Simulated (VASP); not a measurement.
# AlGa3N4 (Pm) in VASP: relaxation of cell and atoms with LDA

Aim: the relaxation of cell and atoms of AlGa3N4 with LDA.

Program: VASP 6.6.1. These are calculated values, not measurements. Logs are shortened: lines on timing, memory, paths and dates and some standing lists are left out, and cuts for length are marked.

## 1. The cell of the first run

Symmetry: Pm, No. 6, monoclinic system. Conventional cell: a = 5.146 Å, b = 3.167 Å, c = 5.484 Å, α = 90.00°, β = 90.04°, γ = 90.00°. Al (site symmetry m) has 4 N at 1.89 to 1.90 Å within 2.5 Å. Within 2.6 Å of Ga (site symmetry m) lie 4 N at 1.94 to 1.96 Å. Ga (site symmetry m) has 4 N at 1.94 to 1.97 Å within 2.6 Å. Within 2.6 Å of Ga (site symmetry m) lie 4 N at 1.95 to 1.96 Å. Within 2.5 Å of N (site symmetry m) lie 1 Al at 1.89 Å and 3 Ga at 1.95 to 1.96 Å. N (site symmetry m) has 2 Al at 1.90 Å and 2 Ga at 1.96 to 1.97 Å within 2.5 Å. N (site symmetry m) has 4 Ga at 1.94 to 1.95 Å within 2.6 Å. N (site symmetry m) has 1 Al at 1.89 Å and 3 Ga at 1.95 Å within 2.5 Å.

## 2. Relaxation of cell and atoms, LDA

The input, INCAR:

```
SYSTEM = AlGa3N4
ALGO = Normal ; EDIFF = 1E-6
EDIFFG = -0.005 ; ENCUT = 600
GGA = CA ; IBRION = 2
ISIF = 3 ; ISMEAR = 0
LASPH = .True. ; LCHARG = .False.
LREAL = .False. ; LWAVE = .False.
NELM = 100 ; NSW = 100
PREC = Accurate ; SIGMA = 0.02
```

The input, KPOINTS:

```
k-points
0
Gamma
  6 8 6
  0 0 0
```

The input, POSCAR:

```
AlGa3N4
1.0
    5.1455897724      0.0000000000      0.0000000000
    0.0000000000      3.1670776200      0.0000000000
   -0.0037175149      0.0000000000      5.4836534091
Al Ga N
1 3 4
Direct
    0.0005010800      0.5000000000      0.6673044000
    0.4991393100      0.5000000000      0.3351465300
    0.4991348800      0.0000000000      0.8313261600
    0.9999082200      0.0000000000      0.1662408900
    0.1192384400      0.5000000000      0.3412971500
    0.1168290500      0.0000000000      0.8252645200
    0.6202470100      0.0000000000      0.1661509300
    0.6326020200      0.5000000000      0.6672704200
```

Potentials or basis: VASP PAW LDA potentials, release 64 (Al, Ga_d, N).

Launch:

```sh
$ cat potpaw_LDA.64/Al/POTCAR potpaw_LDA.64/Ga_d/POTCAR potpaw_LDA.64/N/POTCAR > POTCAR
$ mpirun -np 1 vasp_std > vasp.out
```

OUTCAR:

```text
SYSTEM = AlGa3N4
   EDIFF = 1E-6
   EDIFFG = -0.005
   ENCUT = 600
   GGA = CA
   IBRION = 2
   ISIF = 3
   ISMEAR = 0
   LASPH = .True.
   LREAL = .False.
   NELM = 100
   NSW = 100
   PREC = Accurate

 ion  position               nearest neighbor table
   1  0.001  0.500  0.667-   5 1.89   8 1.89   6 1.90   6 1.90
   2  0.499  0.500  0.335-   7 1.94   7 1.94   8 1.95   5 1.96
   3  0.499  0.000  0.831-   7 1.94   8 1.95   8 1.95   6 1.97
   4  1.000  0.000  0.166-   5 1.95   5 1.95   7 1.95   6 1.96
   5  0.119  0.500  0.341-   1 1.89   4 1.95   4 1.95   2 1.96
   6  0.117  0.000  0.825-   1 1.90   1 1.90   4 1.96   3 1.97
   7  0.620  0.000  0.166-   2 1.94   2 1.94   3 1.94   4 1.95
   8  0.633  0.500  0.667-   1 1.89   2 1.95   3 1.95   3 1.95

  LATTYP: Found a simple monoclinic cell.
 ALAT       =     5.1455897724
 B/A-ratio  =     0.6154936091
 C/A-ratio  =     1.0656999317
 COS(beta)  =    -0.0006779265

  Lattice vectors:

 A1 = (   5.1455897724,   0.0000000000,   0.0000000000)
 A2 = (   0.0000000000,   3.1670776200,   0.0000000000)
 A3 = (  -0.0037175149,   0.0000000000,   5.4836534091)

Analysis of symmetry for initial positions (statically):
=====================================================================
 Subroutine PRICEL returns:
 Original cell was already a primitive cell.

 Routine SETGRP: Setting up the symmetry group for a
 simple monoclinic supercell.

 Subroutine GETGRP returns: Found  2 space group operations
 (whereof  2 operations were pure point group operations)
 out of a pool of  4 trial point group operations.

The static configuration has the point symmetry C_1h.

Analysis of symmetry for dynamics (positions and initial velocities):
=====================================================================
 Subroutine PRICEL returns:
 Original cell was already a primitive cell.

 Routine SETGRP: Setting up the symmetry group for a
 simple monoclinic supercell.

 Subroutine GETGRP returns: Found  2 space group operations
 (whereof  2 operations were pure point group operations)
 out of a pool of  4 trial point group operations.

The dynamic configuration has the point symmetry C_1h.

 Subroutine INISYM returns: Found  2 space group operations
 (whereof  2 operations are pure point group operations),
 and found     1 'primitive' translations

----------------------------------------------------------------------------------------

                                     Primitive cell

  volume of cell :      89.3643

  direct lattice vectors                    reciprocal lattice vectors
     5.145589772  0.000000000  0.000000000     0.194341182  0.000000000  0.000131749
     0.000000000  3.167077620  0.000000000     0.000000000  0.315748498  0.000000000
    -0.003717515  0.000000000  5.483653409     0.000000000  0.000000000  0.182360176

  length of vectors
     5.145589772  3.167077620  5.483654669     0.194341227  0.315748498  0.182360176

  position of ions in fractional coordinates (direct lattice)
     0.000501080  0.500000000  0.667304400
     0.499139310  0.500000000  0.335146530
     0.499134880  0.000000000  0.831326160
     0.999908220  0.000000000  0.166240890
     0.119238440  0.500000000  0.341297150
     0.116829050  0.000000000  0.825264520
     0.620247010  0.000000000  0.166150930
     0.632602020  0.500000000  0.667270420

  ion indices of the primitive-cell ions
   primitive index   ion index
                 1           1
                 2           2
                 3           3
                 4           4
                 5           5
                 6           6
                 7           7
                 8           8

----------------------------------------------------------------------------------------

 KPOINTS: k-points

Automatic generation of k-mesh.
 Grid dimensions read from file:
 generate k-points for:    6    8    6

 Generating k-lattice:

  Cartesian coordinates                     Fractional coordinates (reciprocal lattice)
     0.032390197  0.000000000  0.000021958     0.166666667  0.000000000 -0.000000000
     0.000000000  0.039468562  0.000000000     0.000000000  0.125000000  0.000000000
     0.000000000  0.000000000  0.030393363     0.000000000  0.000000000  0.166666667

  Length of vectors
     0.032390204  0.039468562  0.030393363

  Shift w.r.t. Gamma in fractional coordinates (k-lattice)
     0.000000000  0.000000000  0.000000000

 Subroutine IBZKPT returns following result:
 ===========================================

 Found    100 irreducible k-points:

 Following reciprocal coordinates:
            Coordinates               Weight
  0.000000  0.000000  0.000000      1.000000
  0.166667  0.000000  0.000000      2.000000
  0.333333  0.000000 -0.000000      2.000000
  0.500000  0.000000 -0.000000      1.000000
  0.000000  0.125000  0.000000      2.000000
  0.166667  0.125000  0.000000      4.000000
[... 16 lines left out ...]
  0.333333  0.000000  0.166667      2.000000
  0.500000  0.000000  0.166667      2.000000
 [... further k-points ...]
   k-points           NKPTS =    100   k-points in BZ     NKDIM =    100   number of bands    NBANDS=     37
   number of dos      NEDOS =    301   number of ions     NIONS =      8
   total plane-waves  NPLWV =  56448
   dimension x,y,z NGX =    42 NGY =   28 NGZ =   48
   dimension x,y,z NGXF=    84 NGYF=   56 NGZF=   96
   ions per type =               1   3   4
   NGX,Y,Z   is equivalent  to a cutoff of  13.57, 14.70, 14.55 a.u.
   NGXF,Y,Z  is equivalent  to a cutoff of  27.14, 29.40, 29.10 a.u.
 SYSTEM =  AlGa3N4
   PREC   = accura    normal or accurate (medium, high low for compatibility)
   ISTART =      0    job   : 0-new  1-cont  2-samecut
   ICHARG =      2    charge: 1-file 2-atom 10-const
   ISPIN  =      1    spin polarized calculation?
   LNONCOLLINEAR =      F non collinear calculations
   LSORBIT =      F    spin-orbit coupling
   LASPH  =      T    aspherical Exc in radial PAW
   ENCUT  =  600.0 eV  44.10 Ry    6.64 a.u.  10.28  6.33 10.95*2*pi/ulx,y,z
   NELM   =    100;   NELMIN=  2; NELMDL= -5     # of ELM steps
   EDIFF  = 0.1E-05   stopping-criterion for ELM
   LREAL  =      F    real-space projection
   EDIFFG = -.5E-02   stopping-criterion for IOM
   NSW    =    100    number of steps for IOM
   IBRION =      2    ionic relax: 0-MD 1-quasi-New 2-CG
   NFREE  =      1    steps in history (QN), initial steepest desc. (CG)
   ISIF   =      3    stress and relaxation
   ISYM   =      2    0-nonsym 1-usesym 2-fastsym
   POTIM  = 0.5000    time-step for ionic-motion
   TEBEG  =    0.0;   TEEND  =   0.0 temperature during run
   PSTRESS=    0.0 pullay stress
   NELECT =      62.0000    total number of electrons
   NUPDOWN=      -1.0000    fix difference up-down
   EMIN   =  10.00;   EMAX   =-10.00  energy-range for DOS
   EFERMI =   0.00;   METHOD = LEGACY
   ISMEAR =     0;   SIGMA  =   0.02  broadening in eV -4-tet -1-fermi 0-gaus
   EFERMI_NEDOS =   21; number of points for ismear=-14 and -15
   IALGO  =     38    algorithm
   IMIX   =      4    mixing-type and parameters
     AMIX     =   0.40;   BMIX     =  1.00
     AMIX_MAG =   1.60;   BMIX_MAG =  1.00
  volume/ion in A,a.u.               =      11.17        75.38
  Fermi-wavevector in a.u.,A,eV,Ry     =   1.449275  2.738732 28.577646  2.100398
  Thomas-Fermi vector in A             =   2.567020
   LORBIT       =      0    0 simple, 1 ext, 2 COOP (PROOUT), +10 PAW based schemes
   GGA     = CA    functional components
   LHFCALC =     F    Hartree Fock is set to
   AEXX    =    0.0000 exact exchange contribution
   IVDW    =     0    specifies the selected vdW correction
   LEPSILON=     F    determine dielectric tensor
   LRPA    =     F    only Hartree local field effects (RPA)
 conjugate gradient relaxation of ions
 non-spin polarized calculation
 Gauss-broadening in eV      SIGMA  =   0.02
  energy-cutoff  :      600.00
  volume of cell :       89.36
 maximum number of plane-waves:      3004
 NGX is ok and might be reduce to    42

--------------------------------------- Ionic step        1  -------------------------------------------

 number of electron      61.9999997 magnetization

 Free energy of the ion-electron system (eV)
  ---------------------------------------------------
  ext. energy  EPLUGINS =         0.00000000
  ---------------------------------------------------
  free energy    TOTEN  =       -58.22272875 eV

  energy without entropy =      -58.22272875  energy(sigma->0) =      -58.22272875

------------------------ aborting loop because EDIFF is reached ----------------------------------------

  FORCE on cell =-STRESS in cart. coord.  units (eV):
  Direction    XX          YY          ZZ          XY          YZ          ZX
  --------------------------------------------------------------------------------------
  -------------------------------------------------------------------------------------
  Total       -2.6444915     -2.7603606     -2.8016151      0.0000000      0.0000000     -0.0129504
  in kB      -47.4120670    -49.4894391    -50.2290751      0.0000000      0.0000000     -0.2321825
  external PRESSURE =     -49.0435271 kB  Pullay stress =       0.0000000 kB
[... 279 lines left out ...]
  energy  without entropy=      -58.2598543228  energy(sigma->0) =      -58.25985432

--------------------------------------- Ionic step        8  -------------------------------------------

 number of electron      62.0000011 magnetization

 Free energy of the ion-electron system (eV)
  ---------------------------------------------------
  ext. energy  EPLUGINS =         0.00000000
  ---------------------------------------------------
  free energy    TOTEN  =       -58.25985428 eV

  energy without entropy =      -58.25985428  energy(sigma->0) =      -58.25985428

 E-fermi :   5.6686     XC(G=0): -12.0513

 val. band max:        5.5532098372   @ k =   0.0000   0.0000   0.0000
 cond. band min:       8.1583922992   @ k =   0.0000   0.0000   0.0000
 fundamental gap:      2.6051824620
 Fermi energy:         5.6686039670

 k-point     1 :       0.0000    0.0000    0.0000
  band No.  band energies     occupation
      1     -10.3339      2.00000
      2      -9.3868      2.00000
      3      -9.1764      2.00000
      4      -8.9171      2.00000
      5      -7.8457      2.00000
      6      -7.8443      2.00000
[... 949 lines left out ...]
     36      13.3985      0.00000
     37      13.7187      0.00000

 [... further k-points ...]

------------------------ aborting loop because EDIFF is reached ----------------------------------------

  FORCE on cell =-STRESS in cart. coord.  units (eV):
  Direction    XX          YY          ZZ          XY          YZ          ZX
  --------------------------------------------------------------------------------------
  -------------------------------------------------------------------------------------
  Total        0.0205532      0.0103216      0.0054020      0.0000000      0.0000000      0.0010427
  in kB        0.3779954      0.1898245      0.0993486      0.0000000      0.0000000      0.0191765
  external PRESSURE =       0.2223895 kB  Pullay stress =       0.0000000 kB
[... 23 lines left out ...]
  FREE ENERGIE OF THE ION-ELECTRON SYSTEM (eV)
  ---------------------------------------------------
  free  energy   TOTEN  =       -58.2598542758 eV

  energy  without entropy=      -58.2598542758  energy(sigma->0) =      -58.25985428

 reached required accuracy - stopping structural energy minimisation
```

It took 41 min on 1 thread of Oxide Virtual Turin-like, shared host; peak memory 0.4 GiB.

What came out:

```yaml
Free_energy: -58.2599 eV
Relaxed_volume: 10.89 Å³/atom
Relaxed_cell: a = 5.104 Å, b = 3.140 Å, c = 5.435 Å, α = 90.00°, β = 90.04°, γ = 90.00°
Space_group_after_relaxing_to_0.1_Å: Pm (No. 6)
Energy_gained_by_relaxing: 4.6 meV/atom
Ionic_steps: 8
Pressure_after_relaxing: 0.0 GPa
Largest_force_after_relaxing: 0.005 eV/Å
Band_gap_on_the_k_mesh: 2.61 eV
```

Forces on the atoms (eV/Å):
```
Al  -0.003  0.000  0.000
Ga  -0.003  0.000  0.003
Ga  -0.001  0.000 -0.001
Ga   0.001  0.000  0.000
N    0.001  0.000 -0.001
N   -0.002  0.000 -0.001
N    0.004  0.000  0.002
N    0.002  0.000 -0.003
```

Step by step:
```
step  energy change (eV)  largest force (eV/Å)  pressure (GPa)  volume (Å³)
   1              0.0000                0.1857           -4.90        89.36
   2             -0.0027                0.0602            5.29        85.01
   3             -0.0367                0.0908            0.07        87.11
   4             -0.0371                0.0177           -0.05        87.14
   5             -0.0371                0.0189           -0.03        87.14
   6             -0.0371                0.0060            0.05        87.11
   7             -0.0371                0.0055           -0.01        87.12
   8             -0.0371                0.0047            0.02        87.12
```

Final structure:
```yaml
crystal:
  lattice:
    - [5.10426, 0.00000, 0.00000]
    - [0.00000, 3.14022, 0.00000]
    - [-0.00369, 0.00000, 5.43514]
  atoms:
    - { symbol: Al, position: [0.00063, 0.50000, 0.66739] }
    - { symbol: Ga, position: [0.49906, 0.50000, 0.33490] }
    - { symbol: Ga, position: [0.49900, 0.00000, 0.83153] }
    - { symbol: Ga, position: [0.99966, 0.00000, 0.16619] }
    - { symbol: N, position: [0.11976, 0.50000, 0.33999] }
    - { symbol: N, position: [0.11782, 0.00000, 0.82652] }
    - { symbol: N, position: [0.62048, 0.00000, 0.16619] }
    - { symbol: N, position: [0.63119, 0.50000, 0.66729] }
```

A k mesh can miss the band edges.
